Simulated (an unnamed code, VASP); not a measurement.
## One calculation of Al3Cu, two programs

Contents of INCAR:

```
PREC     = Accurate       # precision mode
ENCUT    = 520            # plane-wave cutoff, eV
EDIFF    = 1E-6           # SCF threshold, eV
ISMEAR   = 0              # smearing method
SIGMA    = 0.15           # smearing width, eV
LREAL    = F              # projectors in reciprocal space
LASPH    = T              # aspherical terms in the spheres
NELM     = 80             # most SCF steps
ALGO     = Fast           # electronic algorithm
ISIF     = 2              # what is computed and relaxed
LWAVE    = F              # write WAVECAR
LCHARG   = F              # write CHGCAR
NBANDS   = 18             # bands
```

File KPOINTS:

```
regular mesh
0
Gamma
  12 12 12
```

Contents of POSCAR:

```
Al3Cu
1.0
    3.9039836502      0.0000000000      0.0000000000
    0.0000000000      3.9039836502      0.0000000000
    0.0000000000      0.0000000000      3.4577583189
Al Cu
3 1
Direct
    0.0000000000      0.5000000000      0.5000000000
    0.5000000000      0.0000000000      0.5000000000
    0.5000000000      0.5000000000      0.0000000000
    0.0000000000      0.0000000000      0.0000000000
```

Input for the unnamed code:

```yaml
crystal:
  lattice:
    - [3.9039836502, 0.0, 0.0]
    - [0.0, 3.9039836502, 0.0]
    - [0.0, 0.0, 3.4577583189]
  atoms:
    - { symbol: Al, position: [0.0, 0.5, 0.5] }
    - { symbol: Al, position: [0.5, 0.0, 0.5] }
    - { symbol: Al, position: [0.5, 0.5, 0.0] }
    - { symbol: Cu, position: [0.0, 0.0, 0.0] }
basis:
  ecutwfc: 520.0
kpoints:
  mp_grid: { grid: [12, 12, 12] }
hamiltonian:
  xc: lda
  pseudopotentials: { kind: paw, paw: { folder: soft_1 } }
scf:
  occupations: { method: gaussian, width: 0.15 }
output:
  forces: true
  stress: true
  eigenvalues: true
```

Alike in both runs: task single point; functional LDA; k mesh 12 × 12 × 12; occupations gaussian, width 0.15 eV; no spin polarisation.

|  | VASP | unnamed code |
| --- | --- | --- |
| version | VASP 6.6.1 | unnamed code |
| potentials or method | VASP PAW LDA potentials, release 64 (Al, Cu), cutoff 520 eV | scalar-relativistic, plane waves, PAW |
| valence electrons in the cell | 20 | 28 |

The unnamed code gave:

```
gap on the k mesh at the Fermi level (eV)                     : none
pressure (GPa)                                                : 10.7
traceless stress, the component that is largest in VASP (GPa) : 7.57
```

Task: What did VASP give for the same quantities?

Result: gap on the k mesh at the Fermi level (eV): none; pressure (GPa): 11.3; traceless stress, the component that is largest in VASP (GPa): 7.57.

LDA's correlation is that of Perdew and Zunger in VASP and of Perdew and Wang (1992) in the unnamed code. A gap of «none» marks a metal or a gap that the smearing closes. VASP's potentials hold 20 valence electrons a cell and the unnamed code's 28, so a difference there can come from the potentials and not from the codes.

Cost of the runs:

|  | unnamed code | VASP |
| --- | --- | --- |
| wall time | 18 s | not given |
| run on | 2 threads | 1 core |
| processor | Arm Neoverse N1 | Intel Xeon 6975P-C (Granite Rapids) |
| launch command | `dft run input.yaml --threads 2 --pin off --max-ram 4096MiB --backend cpu --events-out ev --progress --plain --runs-dir out` | `mpirun -np 1 vasp_std > vasp.out` |

Each run was timed once on a shared host, so it is rough. A time includes anything else that the run computed. The unnamed code was a development build.
